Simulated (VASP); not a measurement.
Write the native input for VASP 6.6.1 that does the following.

```yaml
Task: single point
Functional: PBE
Dispersion: D3(BJ)
Potentials_or_basis: VASP PAW PBE potentials, release 64 (Se, Sn_d)
Cutoff: 400 eV
k_mesh: 9 × 9 × 1
Occupations: gaussian, width 0.05 eV
Spin: no spin polarisation
Dipole_correction: yes
Further_INCAR_settings: ALGO = Normal; EDIFF = 1e-06; NBANDS = 35; NELMDL = -8
```

The structure of SnSe2 lies in POSCAR:

```
SnSe2
1.0
    3.8380776313      0.0000000000      0.0000000000
   -1.9190388156      3.3238727304      0.0000000000
    0.0000000000      0.0000000000     24.2035581973
Se Sn
4 2
Direct
    0.6666666667      0.3333333333      0.3104850350
    0.3333333333      0.6666666667      0.4423052867
    0.6666666667      0.3333333333      0.5576946971
    0.3333333333      0.6666666667      0.6895149183
    0.0000000000      0.0000000000      0.3763721787
    0.0000000000      0.0000000000      0.6236278842
```

The input as run:

INCAR

```
SYSTEM = SnSe2
PREC = Accurate
ENCUT = 400
EDIFF = 1E-6
ISMEAR = 0
SIGMA = 0.05
LREAL = .False.
LASPH = .True.
NELM = 120
ALGO = Normal
ISIF = 2
LWAVE = .False.
LCHARG = .False.
LDIPOL = .True.
IDIPOL = 3
DIPOL = 0.5 0.5 0.500
GGA = PE
IVDW = 12
NBANDS = 35
GGA_COMPAT = .False.
NELMDL = -8
```

KPOINTS

```
regular mesh
0
Gamma
  9 9 1
  0 0 0
```

Potentials or basis: VASP PAW PBE potentials, release 64 (Se, Sn_d).

The run is started by

```console
$ cat potpaw_PBE.64/Se/POTCAR potpaw_PBE.64/Sn_d/POTCAR > POTCAR
$ mpirun -np 1 vasp_std > vasp.out
```

It gave:

```yaml
Largest_force: 0.014 eV/Å
Band_gap_on_the_k_mesh: 0.72 eV (least direct gap 0.98 eV)
Dispersion_energy_per_atom: -0.307 eV
```

Caveat: semilocal functionals underestimate gaps, and a narrow one can read as zero; spin-orbit coupling is left out, which moves the levels of the heavy elements.

It took 3.9 min on 1 thread of Intel Xeon 8481C, with other jobs on the host, peak memory 0.37 GiB.
